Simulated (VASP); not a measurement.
# SmF (C2/m) in VASP: notebook, part 2 of 2

VASP 6.6.1. The steps go on from the part before.

## 3. Single point, PBE

This run uses another cell than the first one, of 21.17 Å³/atom.

The input, INCAR:

```
PREC     = Accurate       # precision mode
ENCUT    = 600            # plane-wave cutoff, eV
EDIFF    = 1E-6           # SCF threshold, eV
ISMEAR   = 0              # smearing method
SIGMA    = 0.1            # smearing width, eV
LREAL    = False          # projectors in reciprocal space
LASPH    = True           # aspherical terms in the spheres
NELM     = 200            # most SCF steps
ALGO     = Normal         # electronic algorithm
ISIF     = 2              # what is computed and relaxed
LWAVE    = False          # write WAVECAR
LCHARG   = False          # write CHGCAR
GGA      = PE             # functional
NBANDS   = 16             # bands
GGA_COMPAT= False        
LMAXMIX  = 6              # l up to which the mixer works
```

The input, KPOINTS:

```
regular mesh
0
Gamma
  6 6 4
```

The input, POSCAR:

```
SmF
1.0
    3.4958421875     -1.5534782699      0.0131642554
    3.4958421875      1.5534782699      0.0131642554
   -0.0378860847      0.0000000000      3.8985164394
Sm F
1 1
Direct
    0.0000000000      0.0000000000      0.5000000000
    0.5000000000      0.5000000000      0.0000000000
```

Potentials or basis: VASP PAW PBE potentials, release 64 (Sm_3, F), 4f in core.

Run with:

```bash
> cat potpaw_PBE.64/Sm_3/POTCAR potpaw_PBE.64/F/POTCAR > POTCAR
> mpirun -np 1 vasp_std > vasp.out
```

OUTCAR:

```text
PREC = Accurate
   ENCUT = 600
   EDIFF = 1E-6
   ISMEAR = 0
   LREAL = False
   LASPH = True
   NELM = 200
   ISIF = 2
   GGA = PE

 ion  position               nearest neighbor table
   1  0.000  0.000  0.500-   2 2.49   2 2.49   2 2.49   2 2.49
   2  0.500  0.500  0.000-   1 2.49   1 2.49   1 2.49   1 2.49

  LATTYP: Found a base centered monoclinic cell.
 ALAT       =     6.9917339473
 B/A-ratio  =     0.4443756818
 C/A-ratio  =     0.5576156865
 COS(beta)  =    -0.0059520649

  Lattice vectors:

 A1 = (   3.4958421875,  -1.5534782699,   0.0131642554)
 A2 = (   3.4958421875,   1.5534782699,   0.0131642554)
 A3 = (  -0.0378860847,   0.0000000000,   3.8985164394)

Analysis of symmetry for initial positions (statically):
=====================================================================
 Subroutine PRICEL returns:
 Original cell was already a primitive cell.

 Routine SETGRP: Setting up the symmetry group for a
 base centered monoclinic supercell.

 Subroutine GETGRP returns: Found  4 space group operations
 (whereof  4 operations were pure point group operations)
 out of a pool of  4 trial point group operations.

The static configuration has the point symmetry C_2h.

Analysis of symmetry for dynamics (positions and initial velocities):
=====================================================================
 Subroutine PRICEL returns:
 Original cell was already a primitive cell.

 Routine SETGRP: Setting up the symmetry group for a
 base centered monoclinic supercell.

 Subroutine GETGRP returns: Found  4 space group operations
 (whereof  4 operations were pure point group operations)
 out of a pool of  4 trial point group operations.

The dynamic configuration has the point symmetry C_2h.

 Subroutine INISYM returns: Found  4 space group operations
 (whereof  4 operations are pure point group operations),
 and found     1 'primitive' translations

----------------------------------------------------------------------------------------

                                     Primitive cell

  volume of cell :      42.3450

  direct lattice vectors                    reciprocal lattice vectors
     3.495842188 -1.553478270  0.013164255     0.143021817 -0.321858380  0.001389897
     3.495842188  1.553478270  0.013164255     0.143021817  0.321858380  0.001389897
    -0.037886085  0.000000000  3.898516439    -0.000965893  0.000000000  0.256498445

  length of vectors
     3.825490901  3.825490901  3.898700525     0.352207310  0.352207310  0.256500264

  position of ions in fractional coordinates (direct lattice)
     0.000000000  0.000000000  0.500000000
     0.500000000  0.500000000  0.000000000

  ion indices of the primitive-cell ions
   primitive index   ion index
                 1           1
                 2           2

----------------------------------------------------------------------------------------

 KPOINTS: regular mesh

Automatic generation of k-mesh.
 Grid dimensions read from file:
 generate k-points for:    6    6    4

 Generating k-lattice:

  Cartesian coordinates                     Fractional coordinates (reciprocal lattice)
     0.023836970 -0.053643063  0.000231650     0.166666667 -0.000000000  0.000000000
     0.023836970  0.053643063  0.000231650    -0.000000000  0.166666667  0.000000000
    -0.000241473  0.000000000  0.064124611     0.000000000  0.000000000  0.250000000

  Length of vectors
     0.058701218  0.058701218  0.064125066

  Shift w.r.t. Gamma in fractional coordinates (k-lattice)
     0.000000000  0.000000000  0.000000000

 Subroutine IBZKPT returns following result:
 ===========================================

 Found     47 irreducible k-points:

 Following reciprocal coordinates:
            Coordinates               Weight
  0.000000  0.000000  0.000000      1.000000
  0.166667  0.000000  0.000000      4.000000
  0.333333 -0.000000  0.000000      4.000000
  0.500000  0.000000  0.000000      2.000000
  0.166667  0.166667  0.000000      2.000000
  0.333333  0.166667  0.000000      4.000000
[... 16 lines left out ...]
 -0.333333  0.166667  0.250000      4.000000
 -0.166667  0.166667  0.250000      4.000000
 [... further k-points ...]
   k-points           NKPTS =     47   k-points in BZ     NKDIM =     47   number of bands    NBANDS=     16
   number of dos      NEDOS =    301   number of ions     NIONS =      2
   total plane-waves  NPLWV =  32768
   dimension x,y,z NGX =    32 NGY =   32 NGZ =   32
   dimension x,y,z NGXF=    64 NGYF=   64 NGZF=   64
   ions per type =               1   1
   NGX,Y,Z   is equivalent  to a cutoff of  13.91, 13.91, 13.65 a.u.
   NGXF,Y,Z  is equivalent  to a cutoff of  27.81, 27.81, 27.29 a.u.
 SYSTEM =  unknown system
   PREC   = accura    normal or accurate (medium, high low for compatibility)
   ISTART =      0    job   : 0-new  1-cont  2-samecut
   ICHARG =      2    charge: 1-file 2-atom 10-const
   ISPIN  =      1    spin polarized calculation?
   LNONCOLLINEAR =      F non collinear calculations
   LSORBIT =      F    spin-orbit coupling
   LASPH  =      T    aspherical Exc in radial PAW
   ENCUT  =  600.0 eV  44.10 Ry    6.64 a.u.   7.64  7.64  7.79*2*pi/ulx,y,z
   NELM   =    200;   NELMIN=  2; NELMDL= -5     # of ELM steps
   EDIFF  = 0.1E-05   stopping-criterion for ELM
   LREAL  =      F    real-space projection
   EDIFFG = 0.1E-04   stopping-criterion for IOM
   NSW    =      0    number of steps for IOM
   IBRION =     -1    ionic relax: 0-MD 1-quasi-New 2-CG
   NFREE  =      0    steps in history (QN), initial steepest desc. (CG)
   ISIF   =      2    stress and relaxation
   ISYM   =      2    0-nonsym 1-usesym 2-fastsym
   POTIM  = 0.5000    time-step for ionic-motion
   TEBEG  =    0.0;   TEEND  =   0.0 temperature during run
   PSTRESS=    0.0 pullay stress
   NELECT =      18.0000    total number of electrons
   NUPDOWN=      -1.0000    fix difference up-down
   EMIN   =  10.00;   EMAX   =-10.00  energy-range for DOS
   EFERMI =   0.00;   METHOD = LEGACY
   ISMEAR =     0;   SIGMA  =   0.10  broadening in eV -4-tet -1-fermi 0-gaus
   EFERMI_NEDOS =   21; number of points for ismear=-14 and -15
   IALGO  =     38    algorithm
   IMIX   =      4    mixing-type and parameters
     AMIX     =   0.40;   BMIX     =  1.00
     AMIX_MAG =   1.60;   BMIX_MAG =  1.00
  volume/ion in A,a.u.               =      21.17       142.88
  Fermi-wavevector in a.u.,A,eV,Ry     =   1.230925  2.326111 20.615225  1.515176
  Thomas-Fermi vector in A             =   2.365755
   LORBIT       =      0    0 simple, 1 ext, 2 COOP (PROOUT), +10 PAW based schemes
   GGA     = PE    functional components
   LHFCALC =     F    Hartree Fock is set to
   AEXX    =    0.0000 exact exchange contribution
   IVDW    =     0    specifies the selected vdW correction
   LEPSILON=     F    determine dielectric tensor
   LRPA    =     F    only Hartree local field effects (RPA)
 non-spin polarized calculation
 Gauss-broadening in eV      SIGMA  =   0.10
  energy-cutoff  :      600.00
  volume of cell :       42.35
 maximum number of plane-waves:      1444
 NGX is ok and might be reduce to    32
   NGX = 15   NGY = 15   NGZ = 15

 number of electron      17.9999998 magnetization

 Free energy of the ion-electron system (eV)
  ---------------------------------------------------
  ext. energy  EPLUGINS =         0.00000000
  ---------------------------------------------------
  free energy    TOTEN  =       -10.93085381 eV

  energy without entropy =      -10.92637973  energy(sigma->0) =      -10.92861677

 E-fermi :   3.9478     XC(G=0):  -9.6390

 val. band max:        3.9469171100   @ k =  -0.3333   0.3333   0.2500
 cond. band min:       4.0063722510   @ k =   0.3333   0.3333   0.0000
 fundamental gap:      0.0594551409
 Fermi energy:         3.9478337504

 k-point     1 :       0.0000    0.0000    0.0000
  band No.  band energies     occupation
      1     -38.1004      2.00000
      2     -22.2247      2.00000
      3     -17.7227      2.00000
      4     -17.1458      2.00000
      5     -16.6084      2.00000
      6      -3.5095      2.00000
[... 8 lines left out ...]
     15      12.0705      0.00000
     16      14.1139      0.00000
[... 419 lines left out ...]
 k-point    24 :      -0.1667    0.1667    0.2500
  band No.  band energies     occupation
      1     -37.9422      2.00000
      2     -22.3561      2.00000
      3     -17.8180      2.00000
      4     -17.4169      2.00000
      5     -17.0795      2.00000
      6      -4.4916      2.00000
[... 8 lines left out ...]
     15      11.3846      0.00000
     16      13.9074      0.00000

 [... further k-points ...]

------------------------ aborting loop because EDIFF is reached ----------------------------------------

  FORCE on cell =-STRESS in cart. coord.  units (eV):
  Direction    XX          YY          ZZ          XY          YZ          ZX
  --------------------------------------------------------------------------------------
  -------------------------------------------------------------------------------------
  Total        0.0064363      0.1832722      0.1181795      0.0000000      0.0000000      0.0140501
  in kB        0.2435258      6.9343355      4.4714713      0.0000000      0.0000000      0.5316050
  external PRESSURE =       3.8831109 kB  Pullay stress =       0.0000000 kB

 VOLUME and BASIS-vectors are now :
 -----------------------------------------------------------------------------
  energy-cutoff  :      600.00
  volume of cell :       42.35
      direct lattice vectors                 reciprocal lattice vectors
     3.495842188 -1.553478270  0.013164255     0.143021817 -0.321858380  0.001389897
     3.495842188  1.553478270  0.013164255     0.143021817  0.321858380  0.001389897
    -0.037886085  0.000000000  3.898516439    -0.000965893  0.000000000  0.256498445

 POSITION                                       TOTAL-FORCE (eV/Angst)
 -----------------------------------------------------------------------------------
     -0.01894      0.00000      1.94926         0.000000      0.000000      0.000000
      3.49584      0.00000      0.01316        -0.000000     -0.000000      0.000000
 -----------------------------------------------------------------------------------
    total drift:                               -0.000000     -0.000000     -0.000000

  FREE ENERGIE OF THE ION-ELECTRON SYSTEM (eV)
  ---------------------------------------------------
  free  energy   TOTEN  =       -10.9308538117 eV

  energy  without entropy=      -10.9263797321  energy(sigma->0) =      -10.92861677
```

Run time: 44 s. Hardware: 1 thread of AMD EPYC 7R43 (Zen 3), shared host; peak memory 0.17 GiB.

What came out:

```yaml
Free_energy: -10.9309 eV
Pressure: 0.4 GPa
Band_gap_on_the_k_mesh: zero (bands 9 and 10 overlap by 1.47 eV)
```

Levels at points of the mesh, in eV from the Fermi level:
| k point | band 6 | band 7 | band 8 | band 9 | band 10 | band 11 | band 12 | band 13 |
| --- | --- | --- | --- | --- | --- | --- | --- | --- |
| (0.00, 0.00, 0.00) | -7.46 | -7.23 | -7.11 | -3.04 | -1.14 | 1.39 | 3.28 | 3.48 |
| (0.50, 0.00, 0.00) | -8.84 | -8.77 | -7.41 | -1.07 | 2.83 | 3.21 | 3.51 | 4.30 |
| (0.50, 0.50, 0.00) | -7.61 | -7.44 | -7.26 | -1.59 | 0.80 | 1.66 | 1.78 | 4.29 |
| (0.00, 0.00, 0.50) | -8.60 | -7.72 | -7.27 | -2.00 | 0.36 | 1.85 | 2.98 | 3.71 |
| (0.50, 0.00, 0.50) | -7.70 | -7.40 | -7.19 | -1.43 | 0.51 | 2.25 | 4.03 | 5.21 |
| (0.50, 0.50, 0.50) | -8.54 | -7.97 | -7.77 | -0.36 | 0.23 | 2.43 | 5.21 | 5.57 |

Caveat: the k points lie up to 0.40 Å⁻¹ apart, too coarse for converged energies and pressures of a metal; spin-orbit coupling is left out, which moves the levels of the heavy elements; the 4f electrons are frozen in the core, so they carry no moment and show no levels; the run has no spin polarisation. Spin polarisation is off, so any magnetic state and its effect on volume and gap are missing.

## 4. Relaxation of cell and atoms, PBE

The input, INCAR:

```
SYSTEM = SmF
ALGO     = Normal         ! electronic algorithm
EDIFF    = 1E-7           ! SCF threshold, eV
EDIFFG   = -0.04          ! ionic threshold
ENCUT    = 600            ! plane-wave cutoff, eV
GGA      = PE             ! functional
GGA_COMPAT= .FALSE.      
IBRION   = 2              ! ionic algorithm
ISIF     = 3              ! what is computed and relaxed
ISMEAR   = 0              ! smearing method
LASPH    = .TRUE.         ! aspherical terms in the spheres
LCHARG   = .FALSE.        ! write CHGCAR
LMAXMIX  = 6              ! l up to which the mixer works
LREAL    = .FALSE.        ! projectors in reciprocal space
LWAVE    = .FALSE.        ! write WAVECAR
NELM     = 200            ! most SCF steps
NELMIN   = 4            
NSW      = 90             ! ionic steps
PREC     = Accurate       ! precision mode
SIGMA    = 0.1            ! smearing width, eV
```

The input, KPOINTS:

```
k-points
0
G
  6 6 4
  0 0 0
```

The input, POSCAR:

```
SmF
1.0
    3.4373598171     -1.5542206897      0.0000000000
    3.4373598171      1.5542206897      0.0000000000
   -0.0520045829      0.0000000000      3.9175561622
Sm F
1 1
Direct
    0.0000000000      0.0000000000      0.5000000000
    0.5000000000      0.5000000000      0.0000000000
```

Run with:

```bash
> cat potpaw_PBE.64/Sm_3/POTCAR potpaw_PBE.64/F/POTCAR > POTCAR
> mpirun -np 1 vasp_std > vasp.out
```

Wall time 1.7 min (1 thread of AMD EPYC 7R43 (Zen 3), shared host); peak memory 0.17 GiB.

It converged, with:

| Quantity | Value |
| --- | --- |
| Free energy | -10.9306 eV |
| Relaxed volume | 21.28 Å³/atom |
| Relaxed cell | a = 3.831 Å, b = 3.831 Å, c = 3.899 Å, α = 90.44°, β = 90.44°, γ = 48.04° |
| Space group after relaxing (to 0.1 Å) | Cmmm (No. 65) |
| Energy gained by relaxing | 1.4 meV/atom |
| Ionic steps | 4 |
| Pressure after relaxing | 0.0 GPa |
| Band gap on the k mesh | zero (bands 9 and 10 overlap by 1.45 eV) |

Stress tensor (GPa, compression positive):
```
-0.07  0.00  0.08
 0.00  0.03  0.00
 0.08  0.00  0.19
```

Step by step:
```tsv
step	energy change (eV)	largest force (eV/Å)	pressure (GPa)	volume (Å³)
1	0.0000	0.0000	0.52	41.86
2	-0.0019	0.0000	0.09	42.27
3	-0.0023	0.0000	-0.28	42.64
4	-0.0028	0.0000	0.05	42.56
```

Final structure:
```
Sm F
1.0
     3.49947   -1.55970    0.00911
     3.49947    1.55970    0.00911
    -0.04258    0.00000    3.89897
Sm F
1 1
Direct
  0.00000 0.00000 0.50000
  0.50000 0.50000 0.00000
```

Levels at points of the mesh, in eV from the Fermi level:
```csv
k point,band 6,band 7,band 8,band 9,band 10,band 11,band 12,band 13
"(0.00, 0.00, 0.00)",-7.44,-7.21,-7.08,-3.04,-1.12,1.37,3.28,3.42
"(0.50, 0.00, 0.00)",-8.81,-8.73,-7.39,-1.06,2.82,3.18,3.45,4.28
"(0.50, 0.50, 0.00)",-7.58,-7.42,-7.25,-1.58,0.82,1.64,1.74,4.25
"(0.00, 0.00, 0.50)",-8.57,-7.71,-7.24,-1.98,0.39,1.84,2.96,3.66
"(0.50, 0.00, 0.50)",-7.67,-7.38,-7.17,-1.41,0.50,2.25,4.01,5.17
"(0.50, 0.50, 0.50)",-8.51,-7.94,-7.76,-0.33,0.23,2.42,5.18,5.51
```

Caveat: the k points lie up to 0.40 Å⁻¹ apart in the final cell, too coarse for converged energies and pressures of a metal; spin-orbit coupling is left out, which moves the levels of the heavy elements; the 4f electrons are frozen in the core, so they carry no moment and show no levels; the run has no spin polarisation. With open d or f shells a metallic result of PBE can be an artefact of self-interaction; +U or a hybrid may open a gap.

## 5. The runs side by side

| task | cell | gap on the mesh (eV) | pressure (GPa) |
| --- | --- | --- | --- |
| single point | a = 3.772, b = 3.772, c = 3.918 Å, angles 90.7, 90.7, 48.7°, 2 atoms | none | 0.5 |
| single point | a = 3.825, b = 3.825, c = 3.899 Å, angles 90.3, 90.3, 47.9°, 2 atoms | none | 0.4 |
| relaxation of cell and atoms | relaxed from a = 3.772, b = 3.772, c = 3.918 Å, angles 90.7, 90.7, 48.7°, 2 atoms | none | 0.0 |

Alike in all rows: level PBE; potentials or basis VASP PAW PBE potentials, release 64 (Sm_3, F), 4f in core; no spin polarisation; k mesh 6 × 6 × 4; cutoff (eV) 600; smearing gaussian 0.1 eV.

Caveats: all runs use coarse meshes; spin-orbit coupling is left out, which moves the levels of the heavy elements; the 4f electrons are frozen in the core, so they carry no moment and show no levels; the run has no spin polarisation.

Absolute energies hang on the potentials; compare differences alone.
